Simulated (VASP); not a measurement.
# BiSbS4 (Cmmm) in VASP: a series of runs, part 2 of 2

VASP 6.6.1.

### 3 Single point, PBE

This run uses another cell than the first one, of 26.72 Å³/atom.

File INCAR:

```
SYSTEM = BiSbS4
PREC     = Accurate       ! precision mode
ENCUT    = 500            ! plane-wave cutoff, eV
EDIFF    = 1E-6           ! SCF threshold, eV
ISMEAR   = 0              ! smearing method
SIGMA    = 0.15           ! smearing width, eV
LREAL    = .False.        ! projectors in reciprocal space
LASPH    = .True.         ! aspherical terms in the spheres
NELM     = 120            ! most SCF steps
ALGO     = Normal         ! electronic algorithm
ISIF     = 2              ! what is computed and relaxed
LWAVE    = .False.        ! write WAVECAR
LCHARG   = .False.        ! write CHGCAR
GGA      = PE             ! functional
NBANDS   = 31             ! bands
GGA_COMPAT= .False.
```

File KPOINTS:

```
Automatic mesh
0
Gamma
  2 2 3
  0 0 0
```

File POSCAR:

```
BiSbS4
1.0
    4.4222582875     -4.3651811850      0.0000000000
    4.4222582875      4.3651811850      0.0000000000
    0.0000000000      0.0000000000      4.1531018924
Sb Bi S
1 1 4
Direct
    0.5000000000      0.5000000000      0.5000000000
    0.0000000000      0.0000000000      0.0000000000
    0.6820180305      0.6820180305      0.0000000000
    0.7959862101      0.2040137899      0.5000000000
    0.2040137899      0.7959862101      0.5000000000
    0.3179819695      0.3179819695      0.0000000000
```

Potentials or basis: VASP PAW PBE potentials, release 64 (Sb, Bi_d, S).

Run with:

```sh
$ cat potpaw_PBE.64/Sb/POTCAR potpaw_PBE.64/Bi_d/POTCAR potpaw_PBE.64/S/POTCAR > POTCAR
$ mpirun -np 1 vasp_std > vasp.out
```

OUTCAR:

```text
SYSTEM = BiSbS4
   PREC = Accurate
   ENCUT = 500
   EDIFF = 1E-6
   ISMEAR = 0
   LREAL = .False.
   LASPH = .True.
   NELM = 120
   ISIF = 2
   GGA = PE

 ion  position               nearest neighbor table
   1  0.500  0.500  0.500-   4 2.58   5 2.58   3 2.63   6 2.63   3 2.63   6 2.63
   2  0.000  0.000  0.000-   4 2.74   5 2.74   4 2.74   5 2.74   3 2.81   6 2.81
   3  0.682  0.682  0.000-   1 2.63   1 2.63   2 2.81
   4  0.796  0.204  0.500-   1 2.58   2 2.74   2 2.74
   5  0.204  0.796  0.500-   1 2.58   2 2.74   2 2.74
   6  0.318  0.318  0.000-   1 2.63   1 2.63   2 2.81

  LATTYP: Found a base centered orthorhombic cell.
 ALAT       =     8.7303623700
 B/A-ratio  =     1.0130755403
 C/A-ratio  =     0.4757078477

  Lattice vectors:

 A1 = (  -4.4222582875,  -4.3651811850,   0.0000000000)
 A2 = (   4.4222582875,  -4.3651811850,   0.0000000000)
 A3 = (   0.0000000000,   0.0000000000,   4.1531018924)

Analysis of symmetry for initial positions (statically):
=====================================================================
 Subroutine PRICEL returns:
[... 164 lines left out ...]
 cond. band min:       3.8233122012   @ k =   0.5000   0.0000   0.3333
 fundamental gap:      0.0443979387
 Fermi energy:         3.7799378622

 k-point     1 :       0.0000    0.0000    0.0000
  band No.  band energies     occupation
      1     -19.0715      2.00000
      2     -19.0163      2.00000
      3     -19.0155      2.00000
      4     -19.0136      2.00000
      5     -19.0091      2.00000
      6     -10.2174      2.00000
[... 193 lines left out ...]
     30      10.7816      0.00000
     31      10.8515      0.00000

------------------------ aborting loop because EDIFF is reached ----------------------------------------

  FORCE on cell =-STRESS in cart. coord.  units (eV):
  Direction    XX          YY          ZZ          XY          YZ          ZX
  --------------------------------------------------------------------------------------
  -------------------------------------------------------------------------------------
  Total        0.0399778      0.0625483     -0.5895103      0.0000000      0.0000000      0.0000000
  in kB        0.3994669      0.6249962     -5.8905115      0.0000000      0.0000000      0.0000000
  external PRESSURE =      -1.6220161 kB  Pullay stress =       0.0000000 kB

 VOLUME and BASIS-vectors are now :
 -----------------------------------------------------------------------------
  energy-cutoff  :      500.00
  volume of cell :      160.34
      direct lattice vectors                 reciprocal lattice vectors
     4.422258288 -4.365181185  0.000000000     0.113064405 -0.114542783  0.000000000
     4.422258288  4.365181185  0.000000000     0.113064405  0.114542783  0.000000000
     0.000000000  0.000000000  4.153101892     0.000000000  0.000000000  0.240783883

 POSITION                                       TOTAL-FORCE (eV/Angst)
 -----------------------------------------------------------------------------------
      4.42226      0.00000      2.07655        -0.000000      0.000000      0.000000
      0.00000      0.00000      0.00000        -0.000000      0.000000      0.000000
      6.03212      0.00000      0.00000         0.004504      0.000000      0.000000
      4.42226     -2.58407      2.07655        -0.000000      0.052002      0.000000
      4.42226      2.58407      2.07655        -0.000000     -0.052002      0.000000
      2.81240      0.00000      0.00000        -0.004504      0.000000      0.000000
 -----------------------------------------------------------------------------------
    total drift:                               -0.000000      0.000000     -0.000000

  FREE ENERGIE OF THE ION-ELECTRON SYSTEM (eV)
  ---------------------------------------------------
  free  energy   TOTEN  =       -24.2380551215 eV

  energy  without entropy=      -24.1948113124  energy(sigma->0) =      -24.21643322
```

OSZICAR:

```text
N       E                     dE             d eps       ncg     rms          rms(c)
DAV:   1     0.359907785264E+03    0.35991E+03   -0.18708E+04   372   0.127E+03
DAV:   2     0.131995174538E+02   -0.34671E+03   -0.33407E+03   440   0.312E+02
DAV:   3    -0.244688416488E+02   -0.37668E+02   -0.36776E+02   488   0.110E+02
DAV:   4    -0.258588812727E+02   -0.13900E+01   -0.13850E+01   464   0.254E+01
DAV:   5    -0.259096097709E+02   -0.50728E-01   -0.50719E-01   562   0.458E+00    0.101E+01
DAV:   6    -0.242641521768E+02    0.16455E+01   -0.28748E+00   532   0.914E+00    0.715E+00
DAV:   7    -0.242404966362E+02    0.23656E-01   -0.73651E-01   465   0.345E+00    0.325E+00
DAV:   8    -0.242375108726E+02    0.29858E-02   -0.63031E-02   452   0.160E+00    0.948E-01
DAV:   9    -0.242377676079E+02   -0.25674E-03   -0.76418E-03   457   0.524E-01    0.188E-01
DAV:  10    -0.242378666063E+02   -0.98998E-04   -0.16112E-03   451   0.192E-01    0.116E-01
DAV:  11    -0.242380304261E+02   -0.16382E-03   -0.30399E-04   428   0.803E-02    0.534E-02
DAV:  12    -0.242380517050E+02   -0.21279E-04   -0.42852E-05   507   0.404E-02    0.144E-02
DAV:  13    -0.242380535688E+02   -0.18638E-05   -0.38364E-06   436   0.108E-02    0.591E-03
DAV:  14    -0.242380550641E+02   -0.14953E-05   -0.28321E-06   373   0.919E-03    0.147E-03
DAV:  15    -0.242380551215E+02   -0.57419E-07   -0.20261E-07   298   0.260E-03
   1 F= -.24238055E+02 E0= -.24216433E+02  d E =-.432438E-01
```

stdout:

```text
POSCAR found type information on POSCAR SbBiS
 POSCAR found :  3 types and       6 ions
 scaLAPACK will be used
 LDA part: xc-table for (Slater+PW92), standard interpolation
 POSCAR, INCAR and KPOINTS ok, starting setup
 FFT: planning ... GRIDC
 FFT: planning ... GRID_SOFT
 FFT: planning ... GRID
 WAVECAR not read
 entering main loop
```

It took 36 s on 1 thread of Intel Xeon 8481C, shared host; peak memory 0.25 GiB.

Results:

- Free energy: -24.2381 eV
- Pressure: -0.2 GPa
- Largest force: 0.052 eV/Å
- Band gap on the k mesh: zero (bands 22 and 23 overlap by 0.26 eV)

Forces on the atoms (eV/Å):
```
Sb   0.000  0.000  0.000
Bi   0.000  0.000  0.000
S    0.005  0.000  0.000
S    0.000  0.052  0.000
S    0.000 -0.052  0.000
S   -0.005  0.000  0.000
```

Caveat: the k points lie up to 0.51 Å⁻¹ apart; spin-orbit coupling is left out, which moves the levels of the heavy elements.

The gap in the log of VASP goes by the Fermi energy; the results here count the filled bands.